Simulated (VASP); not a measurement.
# HfHO2 in VASP: notebook

The runs below take HfHO2 through single point, with PBE+D3(BJ).

Everything below comes from runs of VASP 6.6.1. Logs are shortened: lines on timing, memory, paths and dates and some standing lists are left out, and cuts for length are marked.

### Step 1. The cell of the first run

The cell holds a slab with vacuum, 4 atoms: a = 3.243 Å, b = 3.243 Å, c = 18.947 Å, α = 90.00°, β = 90.00°, γ = 120.00°.

### Step 2. Single point, PBE+D3(BJ), collinear spin

Input file INCAR:

```
  PREC = Accurate
  ENCUT = 520
  EDIFF = 1E-6
  ISMEAR = 0
  SIGMA = 0.05
  LREAL = False
  LASPH = True
  NELM = 200
  ALGO = Normal
  ISIF = 2
  LWAVE = False
  LCHARG = False
  ISPIN = 2
  MAGMOM = 0 0 0 1
  LORBIT = 11
  LMAXMIX = 4
  LDIPOL = True
  IDIPOL = 3
  DIPOL = 0.5 0.5 0.277
  GGA = PE
  IVDW = 12
  NBANDS = 24
  GGA_COMPAT = False
  NELMDL = -8
```

Input file KPOINTS:

```
regular mesh
0
Gamma
  9 9 1
```

Input file POSCAR:

```
HfHO2
1.0
    3.2429183338      0.0000000000      0.0000000000
   -1.6214591669      2.8084496594      0.0000000000
    0.0000000000      0.0000000000     18.9470812416
Hf O H
1 2 1
Direct
    0.0000000000      0.0000000000      0.2624964002
    0.3333333333      0.6666666667      0.3138784896
    0.6666666667      0.3333333333      0.2111143109
    0.5555555556      0.4444444444      0.3186285616
```

Potentials or basis: VASP PAW PBE potentials, release 64 (Hf_pv, O, H).

The run is started by

```console
> cat potpaw_PBE.64/Hf_pv/POTCAR potpaw_PBE.64/O/POTCAR potpaw_PBE.64/H/POTCAR > POTCAR
> mpirun -np 1 vasp_std > vasp.out
```

OUTCAR:

```text
PREC = Accurate
   ENCUT = 520
   EDIFF = 1E-6
   ISMEAR = 0
   LREAL = False
   LASPH = True
   NELM = 200
   ISIF = 2
   ISPIN = 2
   LORBIT = 11
   GGA = PE
   IVDW = 12
   NELMDL = -8
 IVDW          = 12

 ion  position               nearest neighbor table
   1  0.000  0.000  0.262-   4 1.96   4 1.96   3 2.11   3 2.11   3 2.11   2 2.11   2 2.11   2 2.11

   2  0.333  0.667  0.314-   4 1.25   1 2.11   1 2.11   1 2.11
   3  0.667  0.333  0.211-   1 2.11   1 2.11   1 2.11
   4  0.556  0.444  0.319-   2 1.25   1 1.96   1 1.96

  LATTYP: Found a hexagonal cell.
 ALAT       =     3.2429183338
 C/A-ratio  =     5.8426020304

  Lattice vectors:

 A1 = (   3.2429183338,   0.0000000000,   0.0000000000)
 A2 = (  -1.6214591669,   2.8084496594,   0.0000000000)
 A3 = (   0.0000000000,   0.0000000000,  18.9470812416)

Analysis of symmetry for initial positions (statically):
=====================================================================
 Subroutine PRICEL returns:
 Original cell was already a primitive cell.

 Routine SETGRP: Setting up the symmetry group for a
 hexagonal supercell.

 Subroutine GETGRP returns: Found  2 space group operations
 (whereof  2 operations were pure point group operations)
 out of a pool of 24 trial point group operations.

The static configuration has the point symmetry C_1h.

Analysis of symmetry for dynamics (positions and initial velocities):
=====================================================================
 Subroutine PRICEL returns:
 Original cell was already a primitive cell.

 Routine SETGRP: Setting up the symmetry group for a
 hexagonal supercell.

 Subroutine GETGRP returns: Found  2 space group operations
 (whereof  2 operations were pure point group operations)
 out of a pool of 24 trial point group operations.

The dynamic configuration has the point symmetry C_1h.

Analysis of structural, dynamic, and magnetic symmetry:
=====================================================================
 Subroutine PRICEL returns:
 Original cell was already a primitive cell.

 Routine SETGRP: Setting up the symmetry group for a
 hexagonal supercell.

 Subroutine GETGRP returns: Found  2 space group operations
 (whereof  2 operations were pure point group operations)
 out of a pool of 24 trial point group operations.

The overall configuration has the point symmetry C_1h.

 Subroutine INISYM returns: Found  2 space group operations
 (whereof  2 operations are pure point group operations),
[... 132 lines left out ...]
  energy-cutoff  :      520.00
  volume of cell :      172.56
 maximum number of plane-waves:      4704
   NGX = 13   NGY = 13   NGZ = 71

 dipolmoment           0.000000      0.000000      0.000008 electrons x Angstroem

 number of electron      23.0000012 magnetization       0.1027267

 dipolmoment           0.000000      0.000000     -0.050351 electrons x Angstroem

 Free energy of the ion-electron system (eV)
  ---------------------------------------------------
  ext. energy  EPLUGINS =         0.00000000
  ---------------------------------------------------
  free energy    TOTEN  =       -29.70387953 eV

  energy without entropy =      -29.70197248  energy(sigma->0) =      -29.70292600

 E-fermi :  -1.7989     XC(G=0):  -3.0637

 val. band max:       -1.8162361192   @ k =   0.3333   0.1111   0.0000
 cond. band min:      -1.7665645321   @ k =  -0.1111   0.4444   0.0000
 fundamental gap:      0.0496715871
 Fermi energy:        -1.7989278065

 spin component 1

 k-point     1 :       0.0000    0.0000    0.0000
  band No.  band energies     occupation
      1     -34.3475      1.00000
      2     -33.9344      1.00000
      3     -33.8762      1.00000
      4     -23.7576      1.00000
      5     -21.1061      1.00000
      6     -10.9680      1.00000
[... 613 lines left out ...]
     22       7.6461      0.00000
     23       8.0806      0.00000

 [... further k-points ...]

 spin component 2

 k-point     1 :       0.0000    0.0000    0.0000
  band No.  band energies     occupation
      1     -34.3306      1.00000
      2     -33.9161      1.00000
      3     -33.8612      1.00000
      4     -23.7154      1.00000
      5     -21.0831      1.00000
      6     -10.9134      1.00000
[... 613 lines left out ...]
     22       7.6178      0.00000
     23       8.0745      0.00000

 [... further k-points ...]

 [bands above 23 left out]

------------------------ aborting loop because EDIFF is reached ----------------------------------------

 vacuum level on the upper side and lower side of the slab       (xc-potential included)        -0.521         0.403

 Edisp (eV)   -0.40561

 E8    (eV) :    -0.1728

  FORCE on cell =-STRESS in cart. coord.  units (eV):
  Direction    XX          YY          ZZ          XY          YZ          ZX
  --------------------------------------------------------------------------------------
  -------------------------------------------------------------------------------------
  Total       5.14140     4.07939     3.95453    -0.91973    -0.01499     0.02596
  in kB      47.73613    37.87568    36.71642    -8.53940    -0.13915     0.24100
  external pressure =       40.78 kB  Pullay stress =        0.00 kB

 VOLUME and BASIS-vectors are now :
 -----------------------------------------------------------------------------
  energy-cutoff  :      520.00
  volume of cell :      172.56
      direct lattice vectors                 reciprocal lattice vectors
     3.242918334  0.000000000  0.000000000     0.308364225  0.178034169  0.000000000
    -1.621459167  2.808449659  0.000000000     0.000000000  0.356068337  0.000000000
     0.000000000  0.000000000 18.947081242     0.000000000  0.000000000  0.052778578

 POSITION                                       TOTAL-FORCE (eV/Angst)
 -----------------------------------------------------------------------------------
      0.00000      0.00000      4.97354         0.299188     -0.172736     -3.243297
     -0.00000      1.87230      5.94708        -1.062974      0.613708      2.510287
      1.62146      0.93615      4.00000        -0.121911      0.070385     -0.390762
      1.08097      1.24820      6.03708         0.885698     -0.511358      1.123772
 -----------------------------------------------------------------------------------
    total drift:                               -0.000044      0.000026     -0.000286

  FREE ENERGIE OF THE ION-ELECTRON SYSTEM (eV)
  ---------------------------------------------------
  free  energy   TOTEN  =       -30.1094881590 eV

  energy  without entropy=      -30.1075811096  energy(sigma->0) =      -30.10853463

 vacuum level on the upper side and lower side of the slab         1.747         2.795

 total charge

# of ion       s       p       d       tot
------------------------------------------
    1        0.334   6.655   1.630   8.619
    2        1.595   3.497   0.000   5.092
    3        1.568   3.488   0.000   5.056
    4        0.514   0.050   0.000   0.563
--------------------------------------------------
tot          4.010  13.690   1.630  19.330

 magnetization (x)

# of ion       s       p       d       tot
------------------------------------------
    1        0.004   0.003   0.024   0.031
    2        0.003   0.022   0.000   0.024
    3        0.000   0.010   0.000   0.010
    4        0.012   0.001   0.000   0.013
--------------------------------------------------
tot          0.018   0.036   0.024   0.078
```

OSZICAR:

```text
N       E                     dE             d eps       ncg     rms          rms(c)
DAV:   1     0.131321018866E+03    0.13132E+03   -0.11117E+04  2784   0.755E+02
DAV:   2    -0.210342838815E+02   -0.15236E+03   -0.14610E+03  3176   0.202E+02
DAV:   3    -0.339097432281E+02   -0.12875E+02   -0.12737E+02  3184   0.549E+01
[... 23 lines left out ...]
DAV:  27    -0.297038586974E+02   -0.38350E-04   -0.32961E-06  2408   0.361E-03    0.156E-03
DAV:  28    -0.297038713536E+02   -0.12656E-04   -0.70413E-07  2424   0.176E-03    0.649E-04
DAV:  29    -0.297038764928E+02   -0.51393E-05   -0.17091E-07  2384   0.947E-04    0.267E-04
DAV:  30    -0.297038790971E+02   -0.26043E-05   -0.98423E-08  2312   0.809E-04    0.218E-04
DAV:  31    -0.297038795256E+02   -0.42848E-06   -0.22646E-08  2288   0.502E-04
   1 F= -.30109488E+02 E0= -.30108535E+02  d E =-.190705E-02  mag=     0.1027
```

stdout:

```text
POSCAR found type information on POSCAR HfO H
 POSCAR found :  3 types and       4 ions
 scaLAPACK will be used
 LDA part: xc-table for (Slater+PW92), standard interpolation
 POSCAR, INCAR and KPOINTS ok, starting setup
 FFT: planning ... GRIDC
 FFT: planning ... GRID_SOFT
 FFT: planning ... GRID
 WAVECAR not read
 entering main loop
```

Run time: 8.3 min. Hardware: 1 thread of AMD EPYC 9755, shared host; peak memory 0.42 GiB.

What came out:

```
Free energy                                           : -30.1095 eV
Largest force                                         : 3.262 eV/Å
Net moment                                            : 0.10 μB per cell
Site moments                                          : Hf +0.03; O +0.02, +0.01; H +0.01 μB
Valence electrons inside the program's atomic spheres : Hf 8.62; O 5.09, 5.06; H 0.56
Dispersion energy per atom                            : -0.101 eV
```

Forces on the atoms (eV/Å):
```
Hf   0.299 -0.173 -3.243
O   -1.063  0.614  2.510
O   -0.122  0.070 -0.391
H    0.886 -0.511  1.124
```

Caveat: spin-orbit coupling is left out, which moves the levels of the heavy elements.

### Step 3. Single point, PBE+D3(BJ), collinear spin

Input file INCAR:

```
ALGO     = Normal         # electronic algorithm
DIPOL    = 0.5 0.5 0.287
EDIFF    = 1E-6           # SCF threshold, eV
ENCUT    = 520            # plane-wave cutoff, eV
GGA      = PE             # functional
GGA_COMPAT= F            
IDIPOL   = 3            
ISIF     = 2              # what is computed and relaxed
ISMEAR   = 0              # smearing method
ISPIN    = 2              # spin polarisation
IVDW     = 12             # dispersion correction
LASPH    = T              # aspherical terms in the spheres
LCHARG   = F              # write CHGCAR
LDIPOL   = T            
LMAXMIX  = 4              # l up to which the mixer works
LORBIT   = 11             # projections on sites
LREAL    = F              # projectors in reciprocal space
LWAVE    = F              # write WAVECAR
MAGMOM   = 0 0 0 1        # initial moments
NBANDS   = 24             # bands
NELM     = 200            # most SCF steps
NELMDL   = -8           
PREC     = Accurate       # precision mode
SIGMA    = 0.05           # smearing width, eV
```

Input file KPOINTS:

```
k-points
0
Gamma
  9 9 1
```

POSCAR, as its differences from that of step 2:

```diff
@@ -11,2 +11,2 @@
     0.6666666667      0.3333333333      0.2111143109
-    0.5555555556      0.4444444444      0.3186285616
+    0.5555555556      0.4444444444      0.3592680664
```

Potentials or basis: VASP PAW PBE potentials, release 64 (Hf_pv, O, H).

The run is started by

```console
> cat potpaw_PBE.64/Hf_pv/POTCAR potpaw_PBE.64/O/POTCAR potpaw_PBE.64/H/POTCAR > POTCAR
> mpirun -np 1 vasp_std > vasp.out
```

Run time: 7.4 min. Hardware: 1 thread of AMD EPYC 9755, shared host; peak memory 0.42 GiB.

It converged, with:

```
Free energy                                           : -30.5333 eV
Largest force                                         : 1.860 eV/Å
Band gap on the k mesh                                : 0.48 eV (least direct gap 0.94 eV)
Net moment                                            : 1.00 μB per cell
Site moments                                          : Hf +0.08; O +0.21, +0.01; H +0.27 μB
Valence electrons inside the program's atomic spheres : Hf 8.46; O 5.08, 5.06; H 0.44
Dispersion energy per atom                            : -0.100 eV
```

Forces on the atoms (eV/Å):
```
Hf   0.180 -0.104  0.105
O   -1.023  0.590 -1.437
O    0.037 -0.022  0.272
H    0.806 -0.465  1.060
```

Levels at points of the mesh, in eV from the valence-band top:
Spin up:
```csv
k point,band 8,band 9,band 10,band 11,band 12,band 13,band 14,band 15,band 16,band 17
"(0.00, 0.00, 0.00)",-7.41,-5.45,-4.41,-4.28,-1.19,1.12,1.26,2.48,3.48,4.32
```
Spin down:
| k point | band 9 | band 10 | band 11 | band 12 | band 13 | band 14 |
| --- | --- | --- | --- | --- | --- | --- |
| (0.00, 0.00, 0.00) | -5.03 | -4.23 | -4.14 | 0.48 | 1.21 | 1.31 |

Caveat: spin-orbit coupling is left out, which moves the levels of the heavy elements.

### Step 4. Single point, PBE+D3(BJ), collinear spin

Input file INCAR:

```
PREC     = Accurate       # precision mode
ENCUT    = 520            # plane-wave cutoff, eV
EDIFF    = 1E-6           # SCF threshold, eV
ISMEAR   = 0              # smearing method
SIGMA    = 0.05           # smearing width, eV
LREAL    = False          # projectors in reciprocal space
LASPH    = True           # aspherical terms in the spheres
NELM     = 200            # most SCF steps
ALGO     = Normal         # electronic algorithm
ISIF     = 2              # what is computed and relaxed
LWAVE    = False          # write WAVECAR
LCHARG   = True           # write CHGCAR
ISPIN    = 2              # spin polarisation
MAGMOM   = 0 0 0 1        # initial moments
LORBIT   = 11             # projections on sites
LMAXMIX  = 4              # l up to which the mixer works
LDIPOL   = True         
IDIPOL   = 3            
DIPOL    = 0.5 0.5 0.297
GGA      = PE             # functional
IVDW     = 12             # dispersion correction
LELF     = True           # ELF
LVHAR    = True         
LVACPOTAV= True         
NBANDS   = 24             # bands
GGA_COMPAT= False        
NELMDL   = -8
```

Input file KPOINTS:

```
regular mesh
0
Gamma
  9 9 1
```

POSCAR, as its differences from that of step 3:

```diff
@@ -11,2 +11,2 @@
     0.6666666667      0.3333333333      0.2111143109
-    0.5555555556      0.4444444444      0.3592680664
+    0.5555555556      0.4444444444      0.4009631428
```

The run is started by

```console
> cat potpaw_PBE.64/Hf_pv/POTCAR potpaw_PBE.64/O/POTCAR potpaw_PBE.64/H/POTCAR > POTCAR
> mpirun -np 1 vasp_std > vasp.out
```

Run time: 7.5 min. Hardware: 1 thread of AMD EPYC 9755, shared host; peak memory 0.43 GiB.

Results (log left out):

```yaml
Free_energy: -31.1787 eV
Largest_force: 0.653 eV/Å
Band_gap_on_the_k_mesh: 2.40 eV (least direct gap 2.89 eV)
Net_moment: 1.00 μB per cell
Site_moments: Hf +0.01; O +0.06, +0.01; H +0.37 μB
Valence_electrons_inside_the_program's_atomic_spheres: Hf 8.44; O 5.06, 5.07; H 0.39
Dispersion_energy_per_atom: -0.103 eV
```

Forces in eV/Å, atoms in the order of the input:
```
Hf   0.008 -0.005  0.037
O   -0.165  0.095 -0.625
O    0.002 -0.001  0.206
H    0.154 -0.089  0.381
```

Levels at points of the mesh, in eV from the valence-band top:
Spin up:
| k point | band 8 | band 9 | band 10 | band 11 | band 12 | band 13 | band 14 | band 15 | band 16 | band 17 |
| --- | --- | --- | --- | --- | --- | --- | --- | --- | --- | --- |
| (0.00, 0.00, 0.00) | -5.42 | -3.27 | -2.28 | -2.25 | -0.74 | 3.16 | 3.17 | 3.89 | 5.44 | 6.13 |
Spin down:
```tsv
k point	band 8	band 9	band 10	band 11	band 12	band 13	band 14	band 15
(0.00, 0.00, 0.00)	-5.22	-2.76	-2.22	-2.21	2.40	3.17	3.18	4.22
```

Caveat: spin-orbit coupling is left out, which moves the levels of the heavy elements.

### Step 5. The runs side by side

```tsv
cell	gap on the mesh (eV)	moment (μB)	largest force (eV/Å)
as given, atomic positions A	none	0.10	3.26
as given, atomic positions B	0.48	1.00	1.86
as given, atomic positions C	2.40	1.00	0.65
```

Alike in all rows: task single point; level PBE+D3(BJ); potentials or basis VASP PAW PBE potentials, release 64 (Hf_pv, O, H); spin collinear; k mesh 9 × 9 × 1; cutoff (eV) 520; smearing gaussian 0.05 eV.

Caveats: spin-orbit coupling is left out, which moves the levels of the heavy elements.

Absolute energies hang on the potentials; compare differences alone.

The gap in the log of VASP goes by the Fermi energy; the results here count the filled bands.